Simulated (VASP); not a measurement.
Set up this calculation in VASP 6.6.1, as the native input.

```yaml
Task: single point
Functional: PBE
Potentials_or_basis: VASP PAW PBE potentials, release 64 (Cd, Te)
Cutoff: 520 eV
k_mesh: 4 × 4 × 4
Occupations: gaussian, width 0.01 eV
Spin: no spin polarisation
Dipole_correction: no
Further_INCAR_settings: ALGO = Normal; EDIFF = 1e-06; NBANDS = 16
```

The structure of CdTe lies in POSCAR:

```
CdTe
1.0
    0.0000000000      3.3783537697      3.3783537697
    3.3783537697      0.0000000000      3.3783537697
    3.3783537697      3.3783537697      0.0000000000
Cd Te
1 1
Direct
    0.0000000000      0.0000000000      0.0000000000
    0.2500000000      0.2500000000      0.2500000000
```

This cell differs from its parent crystal: strain +3.0%.

These files were run (other wordings do the same):

INCAR

```
PREC = Accurate
ENCUT = 520
EDIFF = 1E-6
ISMEAR = 0
SIGMA = 0.01
LREAL = F
LASPH = T
NELM = 60
ALGO = Normal
ISIF = 2
LWAVE = F
LCHARG = F
GGA = PE
NBANDS = 16
```

KPOINTS

```
Automatic mesh
0
Gamma
  4 4 4
```

Potentials or basis: VASP PAW PBE potentials, release 64 (Cd, Te).

Launch:

```console
$ cat potpaw_PBE.64/Cd/POTCAR potpaw_PBE.64/Te/POTCAR > POTCAR
$ mpirun -np 1 vasp_std > vasp.out
```

Results of the run:

```
Pressure               : -1.6 GPa
Band gap on the k mesh : 0.39 eV
```

Caveat: the cell differs from its parent crystal (strain +3.0%); semilocal functionals underestimate gaps, and a narrow one can read as zero; spin-orbit coupling is left out, which moves the levels of the heavy elements.

Run time: 10 s on 1 thread of Intel(R) Xeon(R) Platinum 8375C CPU @ 2.90GHz (Ice Lake), with other jobs on the host, peak memory 0.2 GiB.
